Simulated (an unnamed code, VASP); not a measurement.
**Two plane-wave programs on Si**

```
CELL_PARAMETERS angstrom
3.83550 -0.06110 0.07255
-1.97067 3.30654 -0.05976
0.12007 -0.04487 6.31225
ATOMIC_POSITIONS crystal
Si 0.34256 0.66975 0.08324
Si 0.69894 0.35445 0.57721
Si 0.30009 0.67233 0.43558
Si 0.65841 0.30347 0.90397
```

Change from the starting cell: all atoms moved at random (sigma 0.1 Å a component), cell strained at random (sigma 0.01).

Alike in both runs: task single point; functional r2SCAN; k mesh 12 × 12 × 4; occupations gaussian, width 0.05 eV; no spin polarisation.

|  | VASP | unnamed code |
| --- | --- | --- |
| version | VASP 6.6.1 | unnamed code |
| potentials or method | VASP PAW PBE potentials, release 64 (Si) | scalar-relativistic, plane waves, PAW |
| plane-wave cutoff (eV) | 520 | 500 |
| valence electrons in the cell | 16 | 16 |

```csv
,VASP,unnamed code,unnamed code less VASP
gap on the k mesh at the Fermi level (eV),none,none,-
pressure (GPa),5.6,5.9,+0.25
"traceless stress, the component that is largest in VASP (GPa)",11.61,11.75,+0.146
rms of the force components (eV/Å),2.726,2.737,+0.0106
```

VASP's potentials were made for PBE, not for r2SCAN. Atom by atom the forces differ by 0.012 eV/Å (rms over components). A gap of «none» marks a metal or a gap that the smearing closes.

Run times:

|  | VASP | unnamed code |
| --- | --- | --- |
| wall time | not given | 14 s |
| run on | 1 core | 2 threads |
| processor | virtual AMD Turin | Intel Xeon 6975P-C (Granite Rapids) |
| launch command | `mpirun -np 1 vasp_std > vasp.out` | `dft run input.yaml --threads 2 --pin off --max-ram 5120MiB --backend cpu --events-out ev --progress --plain --runs-dir out` |

Each run was timed once on a host shared with other jobs, which can slow it. A time includes anything else that the run computed. The unnamed code was a development build.
